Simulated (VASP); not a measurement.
The system is TiO2.

```
Ti O
1.0
     4.54306    0.00000    0.00000
     0.00000    4.54306    0.00000
     0.00000    0.00000    2.95350
Ti O
2 4
Direct
  0.00000 0.00000 0.00000
  0.50000 0.50000 0.50000
  0.30391 0.30391 0.00000
  0.19609 0.80391 0.50000
  0.69609 0.69609 0.00000
  0.80391 0.19609 0.50000
```

This cell differs from its parent crystal: biaxial xy strain -1.2%.

Base run:

* Program: VASP 6.6.1
* Functional: PBE
* Potentials or basis: VASP PAW PBE potentials, release 64 (Ti_sv, O)
* Cutoff: 520 eV
* k mesh: 6 × 6 × 8
* Occupations: fermi-dirac, width 0.02 eV
* Spin: no spin polarisation

Its results: band gap on the k mesh 1.87 eV; pressure 11.4 GPa; largest force 0.068 eV/Å.

**Question.** The run is repeated on the same cell with these changes: functional from PBE to r2SCAN; occupations from fermi-dirac, width 0.02 eV to gaussian, width 0.01 eV. What comes out?

**Answer.** Band gap on the k mesh 2.25 eV; pressure 6.8 GPa; largest force 0.027 eV/Å.

Caveats: the cell stands under pressure; the PAW data sets were made with another functional, which shifts forces and pressure a little (at least some runs).

A k mesh can miss the band edges.

Wall-clock times with 6 atoms in the input: PBE single point, 51 s; r2SCAN single point, 2.9 min. They ran on one MPI rank of Intel Xeon Platinum 8488C (Sapphire Rapids). Launch command: `mpirun -np 1 vasp_std > vasp.out`. The times give a sense of scale, and aren't a controlled comparison. The hosts were shared, so the times are rough.
